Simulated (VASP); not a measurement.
PS, 16 atoms in the cell. The cell holds a disordered packing, 16 atoms: a = 7.283 Å, b = 7.792 Å, c = 6.883 Å, α = 86.01°, β = 85.49°, γ = 78.44°. 

```yaml
Program: VASP 6.6.1
Task: single point
Functional: PBE
Potentials_or_basis: VASP PAW PBE potentials, release 64 (S, P)
Cutoff: 400 eV
k_mesh: 3 × 3 × 3, shifted
Occupations: fermi-dirac, width 0.1 eV
Spin: no spin polarisation
Dipole_correction: no
Further_INCAR_settings: ALGO = Normal; EDIFF = 1e-06; NBANDS = 58
```

Potentials or basis: VASP PAW PBE potentials, release 64 (S, P).

Command:

```console
$ cat potpaw_PBE.64/S/POTCAR potpaw_PBE.64/P/POTCAR > POTCAR
$ mpirun -np 1 vasp_std > vasp.out
```

Hardware: 1 thread of AMD EPYC 7R43 64-Core Processor (Zen 3) (shared host).

Task: How long does it take, and how much memory?

Result: It took 8.1 min on 1 thread of AMD EPYC 7R43 64-Core Processor (Zen 3), with other jobs on the host, peak memory 0.36 GiB. Counts: scf iterations 17, k points 14.
